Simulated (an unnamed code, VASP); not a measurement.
Y in VASP and in the unnamed code

```
CELL_PARAMETERS angstrom
3.38539 0.00000 0.00000
-1.69270 2.93184 0.00000
0.00000 0.00000 6.30768
ATOMIC_POSITIONS crystal
Y 0.33333 0.66667 0.25000
Y 0.66667 0.33333 0.75000
```

Alike in both runs: task single point; functional PBEsol; k mesh 24 × 24 × 12; occupations gaussian, width 0.15 eV; no spin polarisation.

|  | VASP | unnamed code |
| --- | --- | --- |
| version | VASP 6.6.1 | unnamed code |
| potentials or method | VASP PAW PBE potentials, release 64 (Y_sv) | scalar-relativistic, plane waves, PAW |
| plane-wave cutoff (eV) | 520 | 420 |
| valence electrons in the cell | 22 | 22 |

```csv
,VASP,unnamed code,unnamed code less VASP
gap on the k mesh at the Fermi level (eV),none,none,-
pressure (GPa),0.1,0.2,+0.13
"traceless stress, the component that is largest in VASP (GPa)",-5.93,-5.95,-0.019
```

VASP's potentials were made for PBE, not for PBEsol. A gap of «none» marks a metal or a gap that the smearing closes. The functional is the same, so the differences come from potentials, cutoffs and numerics.

Time and hardware:

|  | VASP | unnamed code |
| --- | --- | --- |
| wall time | not given | 13 s |
| run on | 1 core | 1 thread |
| processor | Intel Xeon 6975P-C (Granite Rapids) | Arm Neoverse V2 |
| launch command | `mpirun -np 1 vasp_std > vasp.out` | `dft run input.yaml --threads 1 --pin off --max-ram 2560MiB --backend cpu --events-out ev --progress --plain --runs-dir out` |

Each time is that of a single run on a shared host, so it is rough. A run may also have computed things that aren't shown. The unnamed code was a development build. These times show the scale of the cost.
